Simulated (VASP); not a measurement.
V2H:

```
V H
1.0
     0.00000    3.06192    3.06192
     3.06192    0.00000    3.06192
     3.06192    3.06192    0.00000
V H
4 2
Cartesian
  3.8274 3.8274 3.8274
  3.8274 2.2964 2.2964
  2.2964 2.2964 3.8274
  2.2964 3.8274 2.2964
  0.0000 0.0000 0.0000
  1.5310 1.5310 1.5310
```

| Item | Value |
| --- | --- |
| Program | VASP 6.6.1 |
| Task | relaxation of cell and atoms |
| Functional | PBE |
| Potentials or basis | VASP PAW PBE potentials, release 64 (V_sv, H) |
| Cutoff | 600 eV |
| k mesh | 6 × 6 × 6 |
| Occupations | gaussian, width 0.1 eV |
| Spin | no spin polarisation |

At the start: pressure 50.7 GPa; volume 9.57 Å³/atom.

How do energy, volume and symmetry change on relaxing?

Over 4 steps the energy falls by 437.1 meV/atom and the volume is 13.13 Å³/atom (+37.2 %); space group Fd-3m (No. 227, to 0.1 Å) before and after.

Step by step:
```
step  energy change (eV)  largest force (eV/Å)  pressure (GPa)  volume (Å³)
   1              0.0000                0.0000           50.75        57.41
   2             -2.4327                0.0000           -7.40        86.46
   3             -2.6213                0.0000            0.75        78.11
   4             -2.6227                0.0000           -0.06        78.79
```

Final structure:
```yaml
crystal:
  lattice:
    - [0.00000, 3.40258, 3.40258]
    - [3.40258, 0.00000, 3.40258]
    - [3.40258, 3.40258, 0.00000]
  atoms:
    - { symbol: V, position: [0.62500, 0.62500, 0.62500] }
    - { symbol: V, position: [0.12500, 0.62500, 0.62500] }
    - { symbol: V, position: [0.62500, 0.62500, 0.12500] }
    - { symbol: V, position: [0.62500, 0.12500, 0.62500] }
    - { symbol: H, position: [0.00000, 0.00000, 0.00000] }
    - { symbol: H, position: [0.25000, 0.25000, 0.25000] }
```

Caveat: the volume moved by over 15 % at a fixed basis, so the end points are rough.

Cost: the PBE cell relaxation behind this (6 atoms in its input) took 2.7 min of wall time on one MPI rank of Intel Xeon Platinum 8375C (Ice Lake). Launch command: `mpirun -np 1 vasp_std > vasp.out`. The host was shared with other jobs.
